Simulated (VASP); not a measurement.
Here is a VASP 6.6.1 calculation.

Contents of INCAR:

```
ALGO = Normal
EDIFF = 1E-6
ENCUT = 520
GGA = PE
GGA_COMPAT = F
ISIF = 2
ISMEAR = -1
LASPH = T
LCHARG = T
LELF = T
LREAL = F
LVHAR = T
LWAVE = F
NBANDS = 48
NELM = 120
PREC = Accurate
SIGMA = 0.1
```

File KPOINTS:

```
k-points
0
Gamma
  3 3 3
```

Contents of POSCAR:

```
Ba2YRuO5
1.0
    0.0000000000      4.1846430000      4.1846430000
    4.1846430000      0.0000000000      4.1846430000
    4.1846430000      4.1846430000      0.0000000000
O Ba Y Ru
5 2 1 1
Direct
    0.7269639250      0.2730441999      0.2327970391
    0.2676923695      0.7290956481      0.2593499613
    0.3755362166      0.6234756465      0.7885547226
    0.2532654518      0.2595964578      0.7233631399
    0.7375704451      0.7506231714      0.2343776996
    0.2563563965      0.2419539731      0.2596042243
    0.7566453100      0.7423344118      0.7592658442
    0.0160869159     -0.0156639407      0.0167318933
    0.5007522744      0.4994403346      0.4938355554
```

Potentials or basis: VASP PAW PBE potentials, release 64 (O, Ba_sv, Y_sv, Ru_pv).

Command:

```sh
$ cat potpaw_PBE.64/O/POTCAR potpaw_PBE.64/Ba_sv/POTCAR potpaw_PBE.64/Y_sv/POTCAR potpaw_PBE.64/Ru_pv/POTCAR > POTCAR
$ mpirun -np 1 vasp_std > vasp.out
```

(1) What does it give for the largest force?

(2) Predict the pressure.

Results:

(1) 0.861 eV/Å.

(2) 3.9 GPa.

Caveat: the k points lie up to 0.43 Å⁻¹ apart, too coarse for converged energies and pressures of a metal; an odd number of electrons without spin polarisation forces a metal; a magnetic or distorted state may lie lower.

Time and hardware: the PBE single point behind this (9 atoms in its input) took 4.8 min of wall time on one MPI rank of Intel Xeon 8259CL. The host was shared with other jobs.
